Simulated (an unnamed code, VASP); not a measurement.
**One calculation of CsCu2, two programs**

```
CELL_PARAMETERS angstrom
0.00000 4.05701 4.05701
4.05701 0.00000 4.05701
4.05701 4.05701 0.00000
ATOMIC_POSITIONS crystal
Cs 0.00000 0.00000 0.00000
Cu 0.25000 0.25000 0.25000
Cu 0.75000 0.75000 0.75000
```

Alike in both runs: functional PBE; k mesh 10 × 10 × 10; occupations gaussian, width 0.1 eV; no spin polarisation.

The unnamed code relaxed the structure, and its values are those at the end. VASP's run is a single point on that final structure, the one shown.

|  | VASP | unnamed code |
| --- | --- | --- |
| version | VASP 6.6.1 | unnamed code |
| potentials or method | VASP PAW PBE potentials, release 64 (Cs_sv, Cu) | scalar-relativistic, plane waves, PAW |
| plane-wave cutoff (eV) | 520 | 420 |
| valence electrons in the cell | 31 | 47 |

|  | VASP | unnamed code | unnamed code less VASP |
| --- | --- | --- | --- |
| gap on the k mesh at the Fermi level (eV) | none | none | - |
| pressure (GPa) | 0.0 | 0.0 | +0.01 |

A gap of «none» marks a metal or a gap that the smearing closes. The functional is the same, so the differences come from potentials, cutoffs and numerics. VASP's potentials hold 31 valence electrons a cell and the unnamed code's 47, so a difference there can come from the potentials and not from the codes.

Neither program's run includes spin-orbit coupling.

Cost of the runs:

- unnamed code: 39 s of wall time on 1 thread of an Arm Neoverse V2, started by `dft run input.yaml --threads 1 --pin off --max-ram 2560MiB --backend cpu --events-out ev --progress --plain --runs-dir out`.

Each time is that of a single run on a host shared with other jobs, which can slow it. The unnamed code's time covers its whole relaxation, of 4 steps. The unnamed code was a development build. These times show the scale of the cost.
